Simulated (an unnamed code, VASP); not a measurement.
Two plane-wave programs on Bi2Te2O

```
Bi Te O
1.0
     4.07200    0.00000    0.00000
    -2.03600    3.52646    0.00000
     0.00000    0.00000    9.69535
Bi Te O
2 2 1
Direct
  0.33333 0.66667 0.66639
  0.66667 0.33333 0.33361
  0.33333 0.66667 0.14313
  0.66667 0.33333 0.85687
  0.00000 0.00000 0.00000
```

Change from the starting cell: species swapped into the LaAl2Ge2 type (P-3m1, No. 164).

Alike in both runs: functional PBE; k mesh 12 × 12 × 4; occupations gaussian, width 0.1 eV; no spin polarisation.

The unnamed code relaxed the structure, and its values are those at the end. VASP's run is a single point on that final structure, the one shown.

```csv
,VASP,unnamed code
version,VASP 6.6.1,unnamed code
potentials or method,"VASP PAW PBE potentials, release 64 (Bi_d, Te, O)","scalar-relativistic, plane waves, PAW"
plane-wave cutoff (eV),520,420
valence electrons in the cell,48,68
```

VASP gave:

| Property | Result |
| --- | --- |
| gap on the k mesh at the Fermi level (eV) | none |
| pressure (GPa) | 0.0 |
| rms of the force components (eV/Å) | 0.009 |

Which values does the unnamed code return?

gap on the k mesh at the Fermi level (eV): none; pressure (GPa): 0.0; rms of the force components (eV/Å): 0.002.

A gap of «none» marks a metal or a gap that the smearing closes. The functional is the same, so the differences come from potentials, cutoffs and numerics. VASP's potentials hold 48 valence electrons a cell and the unnamed code's 68, so a difference there can come from the potentials and not from the codes.

Spin-orbit coupling is off throughout.

Cost of the runs:

- unnamed code: 236 s of wall time on 1 thread of an Intel Xeon at 2.7 GHz, started by `dft run input.yaml --threads 1 --pin off --max-ram 2560MiB --backend cpu --events-out ev --progress --plain --runs-dir out`.

Each run was timed once on a host shared with other jobs, which can slow it. The unnamed code's time covers its whole relaxation, of 6 steps. The unnamed code was a development build.
